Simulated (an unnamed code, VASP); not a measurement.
**AgCl: VASP beside the unnamed code**

INCAR

```
SYSTEM = AgCl
ALGO = Normal ; EDIFF = 1E-8
ENCUT = 520 ; GGA = PE
ISIF = 2 ; ISMEAR = -1
LASPH = .TRUE. ; LCHARG = .FALSE.
LEFG = .TRUE. ; LREAL = .FALSE.
LWAVE = .FALSE. ; NBANDS = 26
NELM = 100 ; PREC = Accurate
SIGMA = 0.03
```

Contents of KPOINTS:

```
k-points
0
G
  9 9 8
  0 0 0
```

POSCAR

```
AgCl
1.0
    1.8896188000     -5.6121611882      0.0000000000
    1.8896188000      5.6121611882      0.0000000000
    0.0000000000      0.0000000000      3.9240373500
Ag Cl
2 2
Direct
    0.3965554000      0.6034446000      0.7500000000
    0.6034446000      0.3965554000      0.2500000000
    0.8654487300      0.1345512700      0.2500000000
    0.1345512700      0.8654487300      0.7500000000
```

Input for the unnamed code:

```yaml
crystal:
  lattice:
    - [1.8896188, -5.6121611882, 0.0]
    - [1.8896188, 5.6121611882, 0.0]
    - [0.0, 0.0, 3.92403735]
  atoms:
    - { symbol: Ag, position: [0.3965554, 0.6034446, 0.75] }
    - { symbol: Ag, position: [0.6034446, 0.3965554, 0.25] }
    - { symbol: Cl, position: [0.86544873, 0.13455127, 0.25] }
    - { symbol: Cl, position: [0.13455127, 0.86544873, 0.75] }
kpoints:
  mp_grid: { grid: [9, 9, 8] }
scf:
  occupations: { method: fermi_dirac, width: 0.03 }
hamiltonian:
  xc: pbe
  pseudopotentials: { kind: all_electron, datasets: crystal }
output:
  forces: true
  stress: true
  eigenvalues: true
  efg: { contact_densities: true }
```

Change from the starting cell: equal xx and yy strain of +1 %, crystal datasets.

Alike in both runs: task electric field gradients; functional PBE; k mesh 9 × 9 × 8; occupations fermi-dirac, width 0.03 eV; no spin polarisation.

|  | VASP | unnamed code |
| --- | --- | --- |
| version | VASP 6.6.1 | unnamed code |
| potentials or method | VASP PAW PBE potentials, release 64 (Ag, Cl), cutoff 520 eV | all-electron PAW with datasets made for the crystal, scalar-relativistic |

|  | VASP | unnamed code | unnamed code less VASP |
| --- | --- | --- | --- |
| pressure (GPa) | 0.6 | 0.7 | +0.14 |
| traceless stress, the component that is largest in VASP (GPa) | 0.31 | 0.26 | -0.044 |
| rms of the force components (eV/Å) | 0.011 | 0.011 | -0.0005 |
| size of Vzz on the site where it differs most (V/Å²) | 52.0 | 50.0 | -2.08 |

Atom by atom the forces differ by 0.002 eV/Å (rms over components). The unnamed code ran all-electron here, and VASP with PAW potentials.

Cost of the runs:

- unnamed code: 27 s of wall time on 1 thread of an Arm Neoverse V2, started by `dft run input.yaml --threads 1 --pin off --max-ram 6144MiB --backend cpu --events-out ev --progress --plain --runs-dir out`.

Each run was timed once on a shared host, so it is rough. A run may also have computed things that aren't shown. The unnamed code was a development build.
